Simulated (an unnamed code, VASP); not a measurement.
Mg3S2 in VASP and in the unnamed code

```
Mg S
1.0
    -0.00900   -3.61777    0.04333
     7.21569    0.01800   -0.04398
    -1.84566    1.71329    7.39410
Mg S
6 4
Direct
  0.99506 0.97737 0.99994
  0.00113 0.50289 0.01171
  0.35129 0.17890 0.68451
  0.29821 0.68761 0.71218
  0.73108 0.33435 0.31349
  0.62417 0.83114 0.31529
  0.16109 0.07319 0.32757
  0.18620 0.60377 0.32666
  0.83892 0.42317 0.66326
  0.81285 0.88761 0.64539
```

Change from the starting cell: cell x2, atoms moved at random (sigma 0.1 Å) and cell strained at random (1.5 %), then relaxed without symmetry.

Alike in both runs: task relaxation of cell and atoms; functional PBE; k mesh 4 × 2 × 4; occupations gaussian, width 0.1 eV; no spin polarisation.

|  | VASP | unnamed code |
| --- | --- | --- |
| version | VASP 6.6.1 | unnamed code |
| potentials or method | VASP PAW PBE potentials, release 64 (Mg, S) | scalar-relativistic, plane waves, PAW |
| plane-wave cutoff (eV) | 600 | 420 |
| valence electrons in the cell | 36 | 84 |

|  | VASP | unnamed code | unnamed code less VASP |
| --- | --- | --- | --- |
| gap on the k mesh at the Fermi level, each at its own relaxed structure (eV) | 0.67 | 0.66 | -0.016 |
| relaxed volume (Å³/atom) | 19.93 | 20.00 | +0.066 |
| relaxed length of the cell vector where the two differ most in proportion (Å) | 3.626 | 3.632 | +0.0063 |

VASP's potentials hold 36 valence electrons a cell and the unnamed code's 84, so a difference there can come from the potentials and not from the codes.

The k mesh is coarse, so the values compare programs but aren't converged.

Time and hardware:

|  | VASP | unnamed code |
| --- | --- | --- |
| wall time | not given | 43 s |
| run on | 1 core | 1 thread |
| processor | virtual AMD Turin | AMD EPYC 9R45 (Zen 5) |
| launch command | `mpirun -np 1 vasp_std > vasp.out` | `dft run input.yaml --threads 1 --pin off --max-ram 2560MiB --backend cpu --events-out ev --progress --plain --runs-dir out` |

Each run was timed once on a host shared with other jobs, which can slow it. The unnamed code's time covers its whole relaxation, of 9 steps. The unnamed code was a development build.
